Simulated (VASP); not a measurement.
Crystal: ZnS.

```
Zn S
1.0
     0.00000    2.70200    2.70200
     2.70200    0.00000    2.70200
     2.70200    2.70200    0.00000
Zn S
1 1
Direct
  0.25000 0.25000 0.25000
  0.00000 0.00000 0.00000
```

| Property | Result |
| --- | --- |
| Program | VASP 6.6.1 |
| Task | relaxation of cell and atoms |
| Functional | PBE |
| Potentials or basis | VASP PAW PBE potentials, release 64 (Zn, S) |
| Cutoff | 500 eV |
| k mesh | 10 × 10 × 10 |
| Occupations | gaussian, width 0.02 eV |
| Spin | no spin polarisation |

At the start: pressure 1.7 GPa; volume 19.73 Å³/atom.

How do energy, volume and symmetry change on relaxing?

Over 3 steps the energy falls by 2.5 meV/atom and the volume is 20.20 Å³/atom (+2.4 %); space group F-43m (No. 216, to 0.1 Å) before and after.

The path:
```csv
step,energy change (eV),largest force (eV/Å),pressure (GPa),volume (Å³)
1,0.0000,0.0000,1.75,39.45
2,-0.0046,0.0000,-0.49,40.70
3,-0.0050,0.0000,0.00,40.40
```

Final structure:
```
Zn S
1.0
     0.00000    2.72343    2.72343
     2.72343    0.00000    2.72343
     2.72343    2.72343    0.00000
Zn S
1 1
Direct
  0.25000 0.25000 0.25000
  0.00000 0.00000 0.00000
```

Run time: the PBE cell relaxation behind this (2 atoms in its input) took 36 s of wall time on one MPI rank of Intel Xeon 8481C. The command was `mpirun -np 1 vasp_std > vasp.out`. The host was shared with other jobs, which can slow a run.
